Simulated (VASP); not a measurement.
# Fe (Fd-3m) in VASP: a series of runs

Runs on Fe. Level: PBEsol. Tasks: single point.

Program: VASP 6.6.1. These are calculated values, not measurements. Logs are shortened: lines on timing, memory, paths and dates and some standing lists are left out, and cuts for length are marked.

### 1 The cell of the first run

The structure is cubic, space group Fd-3m (No. 227). Conventional cell: a = 4.226 Å, b = 4.226 Å, c = 4.226 Å, α = 90.00°, β = 90.00°, γ = 90.00°. Fe (site symmetry -43m) has 4 Fe at 1.83 Å within 2.4 Å.

This isn't the form of Fe at room conditions, which is bcc.

### 2 Single point, PBEsol, collinear spin, ferromagnetic start (9.43 Å³/atom)

The input, INCAR:

```
PREC = Accurate
ENCUT = 690
EDIFF = 1E-6
ISMEAR = -1
SIGMA = 0.08
LREAL = F
LASPH = T
NELM = 200
ALGO = Normal
ISIF = 2
LWAVE = F
LCHARG = F
ISPIN = 2
MAGMOM = 2.5 2.5
LORBIT = 11
LMAXMIX = 4
GGA = PS
NBANDS = 27
GGA_COMPAT = F
```

The input, KPOINTS:

```
Automatic mesh
0
Gamma
  15 15 15
```

The input, POSCAR:

```
Fe
1.0
    0.0000000000      2.1129970168      2.1129970168
    2.1129970168      0.0000000000      2.1129970168
    2.1129970168      2.1129970168      0.0000000000
Fe
2
Direct
   -0.1250000000     -0.1250000000     -0.1250000000
    0.1250000000      0.1250000000      0.1250000000
```

Potentials or basis: VASP PAW PBE potentials, release 64 (Fe_sv).

Started as:

```bash
$ cat potpaw_PBE.64/Fe_sv/POTCAR > POTCAR
$ mpirun -np 1 vasp_std > vasp.out
```

OUTCAR:

```text
PREC = Accurate
   ENCUT = 690
   EDIFF = 1E-6
   ISMEAR = -1
   LREAL = F
   LASPH = T
   NELM = 200
   ISIF = 2
   ISPIN = 2
   LORBIT = 11
   GGA = PS

 ion  position               nearest neighbor table
   1  0.875  0.875  0.875-   2 1.83   2 1.83   2 1.83   2 1.83
   2  0.125  0.125  0.125-   1 1.83   1 1.83   1 1.83   1 1.83

  LATTYP: Found a face centered cubic cell.
 ALAT       =     4.2259940336

  Lattice vectors:

 A1 = (   0.0000000000,   2.1129970168,   2.1129970168)
 A2 = (   2.1129970168,   0.0000000000,   2.1129970168)
 A3 = (   2.1129970168,   2.1129970168,   0.0000000000)

Analysis of symmetry for initial positions (statically):
=====================================================================
 Subroutine PRICEL returns:
 Original cell was already a primitive cell.

 Routine SETGRP: Setting up the symmetry group for a
 face centered cubic supercell.

 Subroutine GETGRP returns: Found 48 space group operations
 (whereof 12 operations were pure point group operations)
 out of a pool of 48 trial point group operations.

The static configuration has the point symmetry D_3d.
 The point group associated with its full space group is O_h .

Analysis of symmetry for dynamics (positions and initial velocities):
=====================================================================
 Subroutine PRICEL returns:
 Original cell was already a primitive cell.

 Routine SETGRP: Setting up the symmetry group for a
 face centered cubic supercell.

 Subroutine GETGRP returns: Found 48 space group operations
 (whereof 12 operations were pure point group operations)
 out of a pool of 48 trial point group operations.

The dynamic configuration has the point symmetry D_3d.
 The point group associated with its full space group is O_h .

Analysis of structural, dynamic, and magnetic symmetry:
=====================================================================
 Subroutine PRICEL returns:
 Original cell was already a primitive cell.

 Routine SETGRP: Setting up the symmetry group for a
 face centered cubic supercell.

 Subroutine GETGRP returns: Found 48 space group operations
 (whereof 12 operations were pure point group operations)
 out of a pool of 48 trial point group operations.

The overall configuration has the point symmetry D_3d.
 The point group associated with its full space group is O_h .

 Subroutine INISYM returns: Found 48 space group operations
 (whereof 12 operations are pure point group operations),
 and found     1 'primitive' translations

----------------------------------------------------------------------------------------

                                     Primitive cell

  volume of cell :      18.8680

  direct lattice vectors                    reciprocal lattice vectors
     0.000000000  2.112997017  2.112997017    -0.236630717  0.236630717  0.236630717
     2.112997017  0.000000000  2.112997017     0.236630717 -0.236630717  0.236630717
     2.112997017  2.112997017  0.000000000     0.236630717  0.236630717 -0.236630717

  length of vectors
     2.988229038  2.988229038  2.988229038     0.409856425  0.409856425  0.409856425

  position of ions in fractional coordinates (direct lattice)
     0.875000000  0.875000000  0.875000000
     0.125000000  0.125000000  0.125000000

  ion indices of the primitive-cell ions
   primitive index   ion index
                 1           1
                 2           2

----------------------------------------------------------------------------------------

 KPOINTS: Automatic mesh

Automatic generation of k-mesh.
 Grid dimensions read from file:
 generate k-points for:   15   15   15

 Generating k-lattice:

  Cartesian coordinates                     Fractional coordinates (reciprocal lattice)
    -0.015775381  0.015775381  0.015775381     0.066666667  0.000000000  0.000000000
     0.015775381 -0.015775381  0.015775381     0.000000000  0.066666667  0.000000000
     0.015775381  0.015775381 -0.015775381     0.000000000  0.000000000  0.066666667

  Length of vectors
     0.027323762  0.027323762  0.027323762

  Shift w.r.t. Gamma in fractional coordinates (k-lattice)
     0.000000000  0.000000000  0.000000000

 Subroutine IBZKPT returns following result:
 ===========================================

 Found    120 irreducible k-points:

 Following reciprocal coordinates:
            Coordinates               Weight
  0.000000  0.000000  0.000000      1.000000
  0.066667  0.000000  0.000000      8.000000
  0.133333  0.000000  0.000000      8.000000
  0.200000  0.000000  0.000000      8.000000
  0.266667  0.000000  0.000000      8.000000
  0.333333  0.000000  0.000000      8.000000
[... 16 lines left out ...]
  0.133333  0.133333  0.000000      6.000000
  0.200000  0.133333  0.000000     24.000000
 [... further k-points ...]
   k-points           NKPTS =    120   k-points in BZ     NKDIM =    120   number of bands    NBANDS=     27
   number of dos      NEDOS =    301   number of ions     NIONS =      2
   total plane-waves  NPLWV =  21952
   dimension x,y,z NGX =    28 NGY =   28 NGZ =   28
   dimension x,y,z NGXF=    56 NGYF=   56 NGZF=   56
   ions per type =               2
   NGX,Y,Z   is equivalent  to a cutoff of  15.58, 15.58, 15.58 a.u.
   NGXF,Y,Z  is equivalent  to a cutoff of  31.15, 31.15, 31.15 a.u.
 SYSTEM =  unknown system
   PREC   = accura    normal or accurate (medium, high low for compatibility)
   ISTART =      0    job   : 0-new  1-cont  2-samecut
   ICHARG =      2    charge: 1-file 2-atom 10-const
   ISPIN  =      2    spin polarized calculation?
   LNONCOLLINEAR =      F non collinear calculations
   LSORBIT =      F    spin-orbit coupling
   LASPH  =      T    aspherical Exc in radial PAW
   ENCUT  =  690.0 eV  50.71 Ry    7.12 a.u.   6.40  6.40  6.40*2*pi/ulx,y,z
   NELM   =    200;   NELMIN=  2; NELMDL= -5     # of ELM steps
   EDIFF  = 0.1E-05   stopping-criterion for ELM
   LREAL  =      F    real-space projection
   EDIFFG = 0.1E-04   stopping-criterion for IOM
   NSW    =      0    number of steps for IOM
   IBRION =     -1    ionic relax: 0-MD 1-quasi-New 2-CG
   NFREE  =      0    steps in history (QN), initial steepest desc. (CG)
   ISIF   =      2    stress and relaxation
   ISYM   =      2    0-nonsym 1-usesym 2-fastsym
   POTIM  = 0.5000    time-step for ionic-motion
   TEBEG  =    0.0;   TEEND  =   0.0 temperature during run
   PSTRESS=    0.0 pullay stress
   NELECT =      32.0000    total number of electrons
   NUPDOWN=      -1.0000    fix difference up-down
   EMIN   =  10.00;   EMAX   =-10.00  energy-range for DOS
   EFERMI =   0.00;   METHOD = LEGACY
   ISMEAR =    -1;   SIGMA  =   0.08  broadening in eV -4-tet -1-fermi 0-gaus
   EFERMI_NEDOS =   21; number of points for ismear=-14 and -15
   IALGO  =     38    algorithm
   IMIX   =      4    mixing-type and parameters
     AMIX     =   0.40;   BMIX     =  1.00
     AMIX_MAG =   1.60;   BMIX_MAG =  1.00
  volume/ion in A,a.u.               =       9.43        63.66
  Fermi-wavevector in a.u.,A,eV,Ry     =   1.952312  3.689335 51.858919  3.811523
  Thomas-Fermi vector in A             =   2.979398
   LORBIT       =     11    0 simple, 1 ext, 2 COOP (PROOUT), +10 PAW based schemes
   GGA     = PS    functional components
   LHFCALC =     F    Hartree Fock is set to
   AEXX    =    0.0000 exact exchange contribution
   IVDW    =     0    specifies the selected vdW correction
   LEPSILON=     F    determine dielectric tensor
   LRPA    =     F    only Hartree local field effects (RPA)
 spin polarized calculation
  energy-cutoff  :      690.00
  volume of cell :       18.87
 maximum number of plane-waves:       794
 NGX is ok and might be reduce to    28

 number of electron      32.0000023 magnetization       0.0001144

 number of electron      32.0000023 magnetization      -0.0000387

 Free energy of the ion-electron system (eV)
  ---------------------------------------------------
  ext. energy  EPLUGINS =         0.00000000
  ---------------------------------------------------
  free energy    TOTEN  =       -12.45975509 eV

  energy without entropy =      -12.42866341  energy(sigma->0) =      -12.44420925

 E-fermi :  15.3858     XC(G=0): -14.7485

 val. band max:       15.3801676433   @ k =   0.4667   0.3333   0.1333
 cond. band min:      15.3918633329   @ k =   0.3333   0.1333   0.0667
 fundamental gap:      0.0116956896
 Fermi energy:        15.3858189030

 spin component 1

 k-point     1 :       0.0000    0.0000    0.0000
  band No.  band energies     occupation
      1     -72.6418      1.00000
      2     -71.0008      1.00000
      3     -39.0540      1.00000
      4     -39.0540      1.00000
      5     -39.0540      1.00000
      6     -37.2790      1.00000
[... 19 lines left out ...]
     26      35.1738      0.00000
     27      38.8554      0.00000

 k-point     2 :       0.0667    0.0000    0.0000
  band No.  band energies     occupation
      1     -72.6290      1.00000
      2     -71.0149      1.00000
      3     -39.0656      1.00000
      4     -39.0656      1.00000
      5     -39.0557      1.00000
      6     -37.2782      1.00000
[... 19 lines left out ...]
     26      36.2140      0.00000
     27      39.4484      0.00000

 k-point     3 :       0.1333    0.0000    0.0000
  band No.  band energies     occupation
      1     -72.5915      1.00000
      2     -71.0561      1.00000
      3     -39.0976      1.00000
      4     -39.0976      1.00000
      5     -39.0606      1.00000
      6     -37.2746      1.00000
[... 594 lines left out ...]
      1     -72.5739      1.00000
      2     -71.0753      1.00000
      3     -39.1493      1.00000
      4     -39.1493      1.00000
      5     -38.9765      1.00000
      6     -37.3608      1.00000
[... 19 lines left out ...]
     26      37.1969      0.00000
     27      38.2191      0.00000

 k-point    24 :       0.2000    0.1333    0.0000
  band No.  band energies     occupation
      1     -72.5290      1.00000
      2     -71.1242      1.00000
      3     -39.1972      1.00000
      4     -39.1961      1.00000
      5     -38.9432      1.00000
      6     -37.3947      1.00000
[... 19 lines left out ...]
     26      37.8023      0.00000
     27      40.3407      0.00000

 [... further k-points ...]

 spin component 2

 k-point     1 :       0.0000    0.0000    0.0000
  band No.  band energies     occupation
      1     -72.6419      1.00000
      2     -71.0008      1.00000
      3     -39.0540      1.00000
      4     -39.0540      1.00000
      5     -39.0540      1.00000
      6     -37.2790      1.00000
[... 19 lines left out ...]
     26      35.1738      0.00000
     27      38.8554      0.00000

 k-point     2 :       0.0667    0.0000    0.0000
  band No.  band energies     occupation
      1     -72.6291      1.00000
      2     -71.0150      1.00000
      3     -39.0656      1.00000
      4     -39.0656      1.00000
      5     -39.0557      1.00000
      6     -37.2782      1.00000
[... 19 lines left out ...]
     26      36.2140      0.00000
     27      39.4483      0.00000

 k-point     3 :       0.1333    0.0000    0.0000
  band No.  band energies     occupation
      1     -72.5915      1.00000
      2     -71.0561      1.00000
      3     -39.0976      1.00000
      4     -39.0976      1.00000
      5     -39.0607      1.00000
      6     -37.2746      1.00000
[... 594 lines left out ...]
      1     -72.5740      1.00000
      2     -71.0753      1.00000
      3     -39.1494      1.00000
      4     -39.1494      1.00000
      5     -38.9765      1.00000
      6     -37.3609      1.00000
[... 19 lines left out ...]
     26      37.1969      0.00000
     27      38.2191      0.00000

 k-point    24 :       0.2000    0.1333    0.0000
  band No.  band energies     occupation
      1     -72.5291      1.00000
      2     -71.1242      1.00000
      3     -39.1972      1.00000
      4     -39.1962      1.00000
      5     -38.9432      1.00000
      6     -37.3947      1.00000
[... 19 lines left out ...]
     26      37.8023      0.00000
     27      40.3407      0.00000

 [... further k-points ...]

------------------------ aborting loop because EDIFF is reached ----------------------------------------

  FORCE on cell =-STRESS in cart. coord.  units (eV):
  Direction    XX          YY          ZZ          XY          YZ          ZX
  --------------------------------------------------------------------------------------
  -------------------------------------------------------------------------------------
  Total       18.1536836     18.1536836     18.1536836      0.0000000     -0.0000000      0.0000000
  in kB     1541.5183408   1541.5183408   1541.5183408      0.0000000     -0.0000000      0.0000000
  external PRESSURE =    1541.5183408 kB  Pullay stress =       0.0000000 kB

 VOLUME and BASIS-vectors are now :
 -----------------------------------------------------------------------------
  energy-cutoff  :      690.00
  volume of cell :       18.87
      direct lattice vectors                 reciprocal lattice vectors
     0.000000000  2.112997017  2.112997017    -0.236630717  0.236630717  0.236630717
     2.112997017  0.000000000  2.112997017     0.236630717 -0.236630717  0.236630717
     2.112997017  2.112997017  0.000000000     0.236630717  0.236630717 -0.236630717

 POSITION                                       TOTAL-FORCE (eV/Angst)
 -----------------------------------------------------------------------------------
      3.69774      3.69774      3.69774         0.000000      0.000000      0.000000
      0.52825      0.52825      0.52825        -0.000000     -0.000000     -0.000000
 -----------------------------------------------------------------------------------
    total drift:                                0.000000      0.000000     -0.000000

  FREE ENERGIE OF THE ION-ELECTRON SYSTEM (eV)
  ---------------------------------------------------
  free  energy   TOTEN  =       -12.4597550882 eV

  energy  without entropy=      -12.4286634135  energy(sigma->0) =      -12.44420925

 total charge

# of ion       s       p       d       tot
------------------------------------------
    1        2.322   6.088   5.988  14.398
    2        2.322   6.088   5.988  14.398
--------------------------------------------------
tot          4.644  12.176  11.976  28.795

 magnetization (x)

# of ion       s       p       d       tot
------------------------------------------
    1       -0.000  -0.000  -0.000  -0.000
    2       -0.000  -0.000  -0.000  -0.000
--------------------------------------------------
tot         -0.000  -0.000  -0.000  -0.000
```

Wall time 6 min (1 thread of AMD EPYC 7R43 (Zen 3), shared host); peak memory 0.21 GiB.

Results:

* Free energy: -12.4598 eV
* Pressure: 154.2 GPa
* Band gap on the k mesh: zero (filled and empty bands overlap)
* Net moment: 0.00 μB per cell
* Valence electrons inside the program's atomic spheres: Fe 14.40

Levels at points of the mesh, in eV from the Fermi level:
Spin up:
| k point | band 13 | band 14 | band 15 | band 16 | band 17 | band 18 | band 19 | band 20 |
| --- | --- | --- | --- | --- | --- | --- | --- | --- |
| (0.00, 0.00, 0.00) | -3.87 | -3.87 | -0.62 | -0.62 | -0.62 | 2.30 | 2.30 | 18.04 |
Spin down:
```
           k point  band 13  band 14  band 15  band 16  band 17  band 18  band 19  band 20
(0.00, 0.00, 0.00)    -3.87    -3.87    -0.62    -0.62    -0.62     2.30     2.30    18.04
```

Caveat: atoms lie so close that the PAW spheres overlap strongly, which falsifies energies and pressures; the cell stands under pressure; the moments typed at the start vanished in this run; the PAW data sets were made with another functional, which shifts forces and pressure a little.

### 3 Single point, PBEsol, collinear spin, ferromagnetic start (8.32 Å³/atom)

This run uses another cell than the first one, of 8.32 Å³/atom.

The input, INCAR:

```
SYSTEM = Fe
PREC = Accurate
ENCUT = 690
EDIFF = 1E-6
ISMEAR = -1
SIGMA = 0.08
LREAL = .FALSE.
LASPH = .TRUE.
NELM = 200
ALGO = Normal
ISIF = 2
LWAVE = .FALSE.
LCHARG = .FALSE.
ISPIN = 2
MAGMOM = 2.5 2.5
LORBIT = 11
LMAXMIX = 4
GGA = PS
NBANDS = 27
GGA_COMPAT = .FALSE.
```

The input, KPOINTS:

```
Automatic mesh
0
G
  15 15 15
  0 0 0
```

The input, POSCAR:

```
Fe
1.0
    0.0000000000      2.0266542470      2.0266542470
    2.0266542470      0.0000000000      2.0266542470
    2.0266542470      2.0266542470      0.0000000000
Fe
2
Direct
   -0.1250000000     -0.1250000000     -0.1250000000
    0.1250000000      0.1250000000      0.1250000000
```

Potentials or basis: VASP PAW PBE potentials, release 64 (Fe_sv).

Started as:

```bash
$ cat potpaw_PBE.64/Fe_sv/POTCAR > POTCAR
$ mpirun -np 1 vasp_std > vasp.out
```

It took 1.7 min on 1 thread of Intel Xeon Platinum 8488C (Sapphire Rapids), shared host; peak memory 0.24 GiB.

The run converged. Its results:

```
Free energy                                           : -9.5875 eV
Pressure                                              : 268.5 GPa
Band gap on the k mesh                                : zero (filled and empty bands overlap)
Net moment                                            : 0.00 μB per cell
Valence electrons inside the program's atomic spheres : Fe 14.62
```

Levels at points of the mesh, in eV from the Fermi level:
Spin up:
| k point | band 14 | band 15 | band 16 | band 17 | band 18 | band 19 |
| --- | --- | --- | --- | --- | --- | --- |
| (0.00, 0.00, 0.00) | -4.40 | -0.67 | -0.67 | -0.67 | 2.71 | 2.71 |
Spin down:
```tsv
k point	band 14	band 15	band 16	band 17	band 18	band 19
(0.00, 0.00, 0.00)	-4.40	-0.67	-0.67	-0.67	2.71	2.71
```

Caveat: atoms lie so close that the PAW spheres overlap strongly, which falsifies energies and pressures; the cell stands under pressure; the moments typed at the start vanished in this run; the PAW data sets were made with another functional, which shifts forces and pressure a little.

### 4 Single point, PBEsol, collinear spin, ferromagnetic start (12.76 Å³/atom)

This run uses another cell than the first one, of 12.76 Å³/atom.

The input, INCAR:

```
SYSTEM = Fe
PREC     = Accurate       ! precision mode
ENCUT    = 690            ! plane-wave cutoff, eV
EDIFF    = 1E-6           ! SCF threshold, eV
ISMEAR   = -1             ! smearing method
SIGMA    = 0.08           ! smearing width, eV
LREAL    = .False.        ! projectors in reciprocal space
LASPH    = .True.         ! aspherical terms in the spheres
NELM     = 200            ! most SCF steps
ALGO     = Normal         ! electronic algorithm
ISIF     = 2              ! what is computed and relaxed
LWAVE    = .False.        ! write WAVECAR
LCHARG   = .False.        ! write CHGCAR
ISPIN    = 2              ! spin polarisation
MAGMOM   = 2.5 2.5        ! initial moments
LORBIT   = 11             ! projections on sites
LMAXMIX  = 4              ! l up to which the mixer works
GGA      = PS             ! functional
NBANDS   = 27             ! bands
GGA_COMPAT= .False.
```

The input, KPOINTS:

```
Automatic mesh
0
Gamma
  15 15 15
  0 0 0
```

The input, POSCAR:

```
Fe
1.0
    0.0000000000      2.3369989761      2.3369989761
    2.3369989761      0.0000000000      2.3369989761
    2.3369989761      2.3369989761      0.0000000000
Fe
2
Direct
   -0.1250000000     -0.1250000000     -0.1250000000
    0.1250000000      0.1250000000      0.1250000000
```

Started as:

```bash
$ cat potpaw_PBE.64/Fe_sv/POTCAR > POTCAR
$ mpirun -np 1 vasp_std > vasp.out
```

Run time: 3.4 min. Hardware: 1 thread of Intel Xeon Platinum 8375C at 2.90GHz (Ice Lake), shared host; peak memory 0.28 GiB.

Results (log left out):

```yaml
Free_energy: -15.3840 eV
Pressure: 16.2 GPa
Band_gap_on_the_k_mesh: zero (filled and empty bands overlap)
Net_moment: 0.00 μB per cell
Valence_electrons_inside_the_program's_atomic_spheres: Fe 14.01
```

Levels at points of the mesh, in eV from the Fermi level:
Spin up:
```
           k point  band 12  band 13  band 14  band 15  band 16  band 17  band 18  band 19  band 20  band 21
(0.00, 0.00, 0.00)    -2.81    -2.81    -2.81    -0.46    -0.46    -0.46     1.51     1.51    15.46    15.46
```
Spin down:
```
           k point  band 12  band 13  band 14  band 15  band 16  band 17  band 18  band 19  band 20  band 21
(0.00, 0.00, 0.00)    -2.81    -2.81    -2.81    -0.46    -0.46    -0.46     1.51     1.51    15.46    15.46
```

Caveat: the cell stands under pressure; the moments typed at the start vanished in this run; the PAW data sets were made with another functional, which shifts forces and pressure a little.
